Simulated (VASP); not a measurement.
# Al5Co3Ni2 (P4/mmm) in VASP: notebook

Al5Co3Ni2 is run at these levels: PBE; tasks: single point.

Program: VASP 6.6.1. These are calculated values, not measurements. Logs are shortened: lines on timing, memory, paths and dates and some standing lists are left out, and cuts for length are marked.

**1. The cell of the first run**

The structure is tetragonal, space group P4/mmm (No. 123). The conventional cell has a = 2.846 Å, b = 2.846 Å, c = 14.583 Å, α = 90.00°, β = 90.00°, γ = 90.00°. Within 3.3 Å of Al (site symmetry 4mm) lie 8 Co at 2.47 Å and 6 Al at 2.85 to 2.88 Å. Al (site symmetry 4mm) has 4 Co at 2.48 Å and 4 Ni at 2.49 Å and 6 Al at 2.85 to 2.98 Å within 3.3 Å. Al (site symmetry 4/mmm) has 8 Ni at 2.51 Å and 6 Al at 2.85 to 2.98 Å within 3.3 Å. Co (site symmetry 4/mmm) has 8 Al at 2.47 Å and 6 Co at 2.85 to 2.87 Å within 3.3 Å. Within 3.3 Å of Co (site symmetry 4mm) lie 8 Al at 2.47 to 2.48 Å and 5 Co at 2.85 to 2.87 Å and 1 Ni at 2.92 Å. Ni (site symmetry 4mm) has 8 Al at 2.49 to 2.51 Å and 5 Ni at 2.85 to 3.00 Å and 1 Co at 2.92 Å within 3.3 Å.

**2. Single point, PBE, collinear spin**

Input file INCAR:

```
  PREC = Accurate
  ENCUT = 520
  EDIFF = 1E-7
  ISMEAR = 0
  SIGMA = 0.1
  LREAL = False
  LASPH = True
  NELM = 150
  ALGO = Normal
  ISIF = 2
  LWAVE = False
  LCHARG = False
  ISPIN = 2
  MAGMOM = 0 0 0 0 0 0 0.31 0.31 0 0
  LORBIT = 11
  LMAXMIX = 4
  GGA = PE
  NBANDS = 46
  LUSENCCL = False
```

Input file KPOINTS:

```
regular mesh
0
Gamma
  14 14 4
```

Input file POSCAR:

```
Al5Co3Ni2
1.0
    2.8455942558      0.0000000000      0.0000000000
    0.0000000000      2.8455942558      0.0000000000
    0.0000000000      0.0000000000     14.5829759201
Al Co Ni
5 3 2
Direct
    0.0000000000      0.0000000000      0.5985542342
    0.0000000000      0.0000000000      0.4014457658
    0.0000000000      0.0000000000      0.2040218952
    0.0000000000      0.0000000000      0.0000000000
    0.0000000000      0.0000000000      0.7959781048
    0.5000000000      0.5000000000      0.5000000000
    0.5000000000      0.5000000000      0.3030737362
    0.5000000000      0.5000000000      0.6969262638
    0.5000000000      0.5000000000      0.1029697602
    0.5000000000      0.5000000000      0.8970302398
```

Potentials or basis: VASP PAW PBE potentials, release 64 (Al, Co, Ni).

Run with:

```console
$ cat potpaw_PBE.64/Al/POTCAR potpaw_PBE.64/Co/POTCAR potpaw_PBE.64/Ni/POTCAR > POTCAR
$ mpirun -np 1 vasp_std > vasp.out
```

OUTCAR:

```text
PREC = Accurate
   ENCUT = 520
   EDIFF = 1E-7
   ISMEAR = 0
   LREAL = False
   LASPH = True
   NELM = 150
   ISIF = 2
   ISPIN = 2
   LORBIT = 11
   GGA = PE

 ion  position               nearest neighbor table
   1  0.000  0.000  0.599-   8 2.47   8 2.47   8 2.47   8 2.47   6 2.47   6 2.47   6 2.47   6 2.47
                             2 2.87   5 2.88
   2  0.000  0.000  0.401-   7 2.47   7 2.47   7 2.47   7 2.47   6 2.47   6 2.47   6 2.47   6 2.47
                             1 2.87   3 2.88
   3  0.000  0.000  0.204-   7 2.48   7 2.48   7 2.48   7 2.48   9 2.49   9 2.49   9 2.49   9 2.49
                             2 2.88   4 2.98
   4  0.000  0.000  0.000-   9 2.51  10 2.51   9 2.51  10 2.51   9 2.51  10 2.51   9 2.51  10 2.51
                             3 2.98   5 2.98
   5  0.000  0.000  0.796-   8 2.48   8 2.48   8 2.48   8 2.48  10 2.49  10 2.49  10 2.49  10 2.49
                             1 2.88   4 2.98
   6  0.500  0.500  0.500-   1 2.47   2 2.47   1 2.47   2 2.47   1 2.47   2 2.47   1 2.47   2 2.47
                             7 2.87   8 2.87
   7  0.500  0.500  0.303-   2 2.47   2 2.47   2 2.47   2 2.47   3 2.48   3 2.48   3 2.48   3 2.48
                             6 2.87   9 2.92
   8  0.500  0.500  0.697-   1 2.47   1 2.47   1 2.47   1 2.47   5 2.48   5 2.48   5 2.48   5 2.48
                             6 2.87  10 2.92
   9  0.500  0.500  0.103-   3 2.49   3 2.49   3 2.49   3 2.49   4 2.51   4 2.51   4 2.51   4 2.51
                             7 2.92  10 3.00
  10  0.500  0.500  0.897-   5 2.49   5 2.49   5 2.49   5 2.49   4 2.51   4 2.51   4 2.51   4 2.51
                             8 2.92   9 3.00

  LATTYP: Found a simple tetragonal cell.
 ALAT       =     2.8455942558
 C/A-ratio  =     5.1247558890

  Lattice vectors:

 A1 = (   2.8455942558,   0.0000000000,   0.0000000000)
 A2 = (   0.0000000000,   2.8455942558,   0.0000000000)
 A3 = (   0.0000000000,   0.0000000000,  14.5829759201)

Analysis of symmetry for initial positions (statically):
=====================================================================
 Subroutine PRICEL returns:
 Original cell was already a primitive cell.

 Routine SETGRP: Setting up the symmetry group for a
 simple tetragonal supercell.

 Subroutine GETGRP returns: Found 16 space group operations
 (whereof 16 operations were pure point group operations)
 out of a pool of 16 trial point group operations.

The static configuration has the point symmetry D_4h.

Analysis of symmetry for dynamics (positions and initial velocities):
=====================================================================
[... 194 lines left out ...]
 cond. band min:      10.2323482671   @ k =   0.3571   0.1429   0.0000
 fundamental gap:      0.0060187833
 Fermi energy:        10.2266082923

 spin component 1

 k-point     1 :       0.0000    0.0000    0.0000
  band No.  band energies     occupation
      1      -0.7950      1.00000
      2      -0.0791      1.00000
      3      -0.0761      1.00000
      4       1.9649      1.00000
      5       1.9784      1.00000
      6       4.9119      1.00000
[... 1093 lines left out ...]
     42      15.7034      0.00000
     43      15.7697      0.00000

 [... further k-points ...]

 spin component 2

 k-point     1 :       0.0000    0.0000    0.0000
  band No.  band energies     occupation
      1      -0.7950      1.00000
      2      -0.0791      1.00000
      3      -0.0761      1.00000
      4       1.9650      1.00000
      5       1.9784      1.00000
      6       4.9119      1.00000
[... 1093 lines left out ...]
     42      15.7034      0.00000
     43      15.7697      0.00000

 [... further k-points ...]

 [bands above 43 left out]

------------------------ aborting loop because EDIFF is reached ----------------------------------------

  FORCE on cell =-STRESS in cart. coord.  units (eV):
  Direction    XX          YY          ZZ          XY          YZ          ZX
  --------------------------------------------------------------------------------------
  -------------------------------------------------------------------------------------
  Total        0.0110720      0.0110720     -0.0751870      0.0000000      0.0000000      0.0000000
  in kB        0.1502255      0.1502255     -1.0201433      0.0000000      0.0000000      0.0000000
  external PRESSURE =      -0.2398975 kB  Pullay stress =       0.0000000 kB

 VOLUME and BASIS-vectors are now :
 -----------------------------------------------------------------------------
  energy-cutoff  :      520.00
  volume of cell :      118.08
      direct lattice vectors                 reciprocal lattice vectors
     2.845594256  0.000000000  0.000000000     0.351420445  0.000000000  0.000000000
     0.000000000  2.845594256  0.000000000     0.000000000  0.351420445  0.000000000
     0.000000000  0.000000000 14.582975920     0.000000000  0.000000000  0.068573109

 POSITION                                       TOTAL-FORCE (eV/Angst)
 -----------------------------------------------------------------------------------
      0.00000      0.00000      8.72870         0.000000     -0.000000      0.005498
      0.00000      0.00000      5.85427         0.000000     -0.000000     -0.005498
      0.00000      0.00000      2.97525         0.000000     -0.000000      0.001420
      0.00000      0.00000      0.00000         0.000000     -0.000000      0.000000
      0.00000      0.00000     11.60773         0.000000     -0.000000     -0.001420
      1.42280      1.42280      7.29149         0.000000     -0.000000      0.000000
      1.42280      1.42280      4.41972         0.000000      0.000000      0.005057
      1.42280      1.42280     10.16326        -0.000000      0.000000     -0.005057
      1.42280      1.42280      1.50161         0.000000      0.000000      0.004802
      1.42280      1.42280     13.08137         0.000000      0.000000     -0.004802
 -----------------------------------------------------------------------------------
    total drift:                                0.000000     -0.000000      0.000000

  FREE ENERGIE OF THE ION-ELECTRON SYSTEM (eV)
  ---------------------------------------------------
  free  energy   TOTEN  =       -57.0087201702 eV

  energy  without entropy=      -56.9880519083  energy(sigma->0) =      -56.99838604

 total charge

# of ion       s       p       d       tot
------------------------------------------
    1        0.394   0.426   0.000   0.820
    2        0.394   0.426   0.000   0.820
    3        0.389   0.418   0.000   0.807
    4        0.382   0.410   0.000   0.792
    5        0.389   0.418   0.000   0.807
    6        0.433   0.502   7.505   8.439
    7        0.433   0.501   7.503   8.437
    8        0.433   0.501   7.503   8.437
    9        0.472   0.508   8.471   9.452
   10        0.472   0.508   8.471   9.452
--------------------------------------------------
tot          4.191   4.618  39.453  48.262

 magnetization (x)

# of ion       s       p       d       tot
------------------------------------------
    1        0.000   0.000   0.000   0.000
    2        0.000   0.000   0.000   0.000
    3        0.000   0.000   0.000   0.000
    4        0.000   0.000   0.000   0.000
    5        0.000   0.000   0.000   0.000
    6       -0.000  -0.000   0.000   0.000
    7       -0.000   0.000  -0.000  -0.000
    8       -0.000   0.000  -0.000  -0.000
    9       -0.000   0.000  -0.000   0.000
   10       -0.000   0.000  -0.000   0.000
--------------------------------------------------
tot          0.000   0.000  -0.000  -0.000
```

It took 20 min on 1 × NVIDIA H100 80GB with 1 thread of Intel Xeon Platinum 8481C at 2.70GHz (Sapphire Rapids), shared host; peak memory 1.8 GiB.

Results:

| Item | Value |
| --- | --- |
| Free energy | -57.0087 eV |
| Pressure | 0.0 GPa |
| Largest force | 0.005 eV/Å |
| Band gap on the k mesh | zero (filled and empty bands overlap) |
| Net moment | 0.00 μB per cell |
| Valence electrons inside the program's atomic spheres | Al 0.82, 0.81, 0.79 (each value once); Co 8.44; Ni 9.45 |

Forces on the atoms (eV/Å):
```
Al   0.000  0.000  0.005
Al   0.000  0.000 -0.005
Al   0.000  0.000  0.001
Al   0.000  0.000  0.000
Al   0.000  0.000 -0.001
Co   0.000  0.000  0.000
Co   0.000  0.000  0.005
Co   0.000  0.000 -0.005
Ni   0.000  0.000  0.005
Ni   0.000  0.000 -0.005
```

Stress tensor (GPa, compression positive):
```
 0.02  0.00  0.00
 0.00  0.02  0.00
 0.00  0.00 -0.10
```

Levels at points of the mesh, in eV from the Fermi level:
Spin up:
| k point | band 29 | band 30 | band 31 | band 32 | band 33 | band 34 |
| --- | --- | --- | --- | --- | --- | --- |
| (0.00, 0.00, 0.00) | -0.72 | -0.68 | -0.49 | 0.18 | 1.83 | 1.83 |
| (0.50, 0.00, 0.00) | -1.03 | -0.77 | -0.75 | -0.57 | -0.05 | 0.13 |
| (0.50, 0.50, 0.00) | -0.17 | -0.16 | -0.15 | 1.60 | 1.60 | 1.66 |
| (0.00, 0.00, 0.50) | -0.72 | -0.68 | -0.47 | 0.52 | 0.56 | 3.62 |
| (0.50, 0.00, 0.50) | -1.01 | -0.78 | -0.78 | -0.56 | -0.07 | 0.15 |
| (0.50, 0.50, 0.50) | -0.15 | 0.52 | 0.52 | 0.57 | 0.57 | 1.82 |
Spin down:
| k point | band 29 | band 30 | band 31 | band 32 | band 33 | band 34 |
| --- | --- | --- | --- | --- | --- | --- |
| (0.00, 0.00, 0.00) | -0.72 | -0.68 | -0.49 | 0.18 | 1.83 | 1.83 |
| (0.50, 0.00, 0.00) | -1.03 | -0.77 | -0.75 | -0.57 | -0.05 | 0.13 |
| (0.50, 0.50, 0.00) | -0.17 | -0.16 | -0.15 | 1.60 | 1.60 | 1.66 |
| (0.00, 0.00, 0.50) | -0.72 | -0.68 | -0.47 | 0.52 | 0.56 | 3.62 |
| (0.50, 0.00, 0.50) | -1.01 | -0.78 | -0.78 | -0.56 | -0.07 | 0.15 |
| (0.50, 0.50, 0.50) | -0.15 | 0.52 | 0.52 | 0.57 | 0.57 | 1.82 |

(Part 1 of 2 ends here.)
